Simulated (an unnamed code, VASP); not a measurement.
## TlRuS3 in VASP and in the unnamed code

```
Tl Ru S
1.0
     4.71653    0.00000    0.00000
     0.00000    4.71653    0.00000
     0.00000    0.00000    4.71653
Tl Ru S
1 1 3
Direct
  0.50000 0.50000 0.50000
  0.00000 0.00000 0.00000
  0.50000 0.00000 0.00000
  0.00000 0.50000 0.00000
  0.00000 0.00000 0.50000
```

Alike in both runs: functional PBE; k mesh 8 × 8 × 8; occupations gaussian, width 0.1 eV; no spin polarisation.

The unnamed code relaxed the structure, and its values are those at the end. VASP's run is a single point on that final structure, the one shown.

|  | VASP | unnamed code |
| --- | --- | --- |
| version | VASP 6.6.1 | unnamed code |
| potentials or method | VASP PAW PBE potentials, release 64 (Tl_d, Ru_pv, S) | scalar-relativistic, plane waves, PAW |
| plane-wave cutoff (eV) | 520 | 420 |
| valence electrons in the cell | 45 | 47 |

|  | VASP | unnamed code | unnamed code less VASP |
| --- | --- | --- | --- |
| gap on the k mesh at the Fermi level (eV) | none | none | - |
| pressure (GPa) | -0.1 | 0.0 | +0.13 |

A gap of «none» marks a metal or a gap that the smearing closes. VASP's potentials hold 45 valence electrons a cell and the unnamed code's 47, so a difference there can come from the potentials and not from the codes.

Neither program's run includes spin-orbit coupling.

Time and hardware:

|  | VASP | unnamed code |
| --- | --- | --- |
| wall time | not given | 12 s |
| run on | 1 core | 1 thread |
| processor | Intel Xeon Platinum 8124M (Skylake/Cascade Lake) | Intel Xeon 6975P-C (Granite Rapids) |
| launch command | `mpirun -np 1 vasp_std > vasp.out` | `dft run input.yaml --threads 1 --pin off --max-ram 2048MiB --backend cpu --events-out ev --progress --plain --runs-dir out` |

Each time is that of a single run on a host shared with other jobs, which can slow it. The unnamed code's time covers its whole relaxation, of 4 steps. The unnamed code was a development build. These times show the scale of the cost.
